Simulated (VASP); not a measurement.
The system is MgZn2O3.

```xyz
6
Lattice="3.0526 0.0000 0.0000 -1.5263 2.6436 0.0000 0.0000 0.0000 7.4520" Properties=species:S:1:pos:R:3 pbc="T T T"
Mg    0.0000    0.0000    0.0000
Zn    0.0000    1.7624    4.9811
Zn    1.5263    0.8812    2.4709
O     0.0000    1.7624    1.1975
O     1.5263    0.8812    6.2545
O     0.0000    0.0000    3.7260
```

Program: VASP 6.6.1. Alike in all runs: task single point; level PBEsol+U; potentials or basis VASP PAW PBE potentials, release 64 (Mg, Zn, O); no spin polarisation; cell as given; k mesh 4 × 4 × 2; cutoff (eV) 600; smearing fermi-dirac 0.2 eV.

Q: Order these runs on this cell by their band gap on the k mesh, lowest first.
A. U Zn d U = 4.0 eV
B. U Zn d U = 6.0 eV
C. U Zn d U = 2.0 eV

A: C (1.80 eV), A (1.98 eV), B (2.14 eV).

Caveats: all runs use coarse meshes.

Run times: 3 timed runs behind this (PBEsol+U single point; inputs of 6 atoms) needed 15 to 32 s of wall time each, on one MPI rank of Intel Xeon 8481C. Launch command: `mpirun -np 1 vasp_std > vasp.out`. The hosts were shared, so the times are rough.
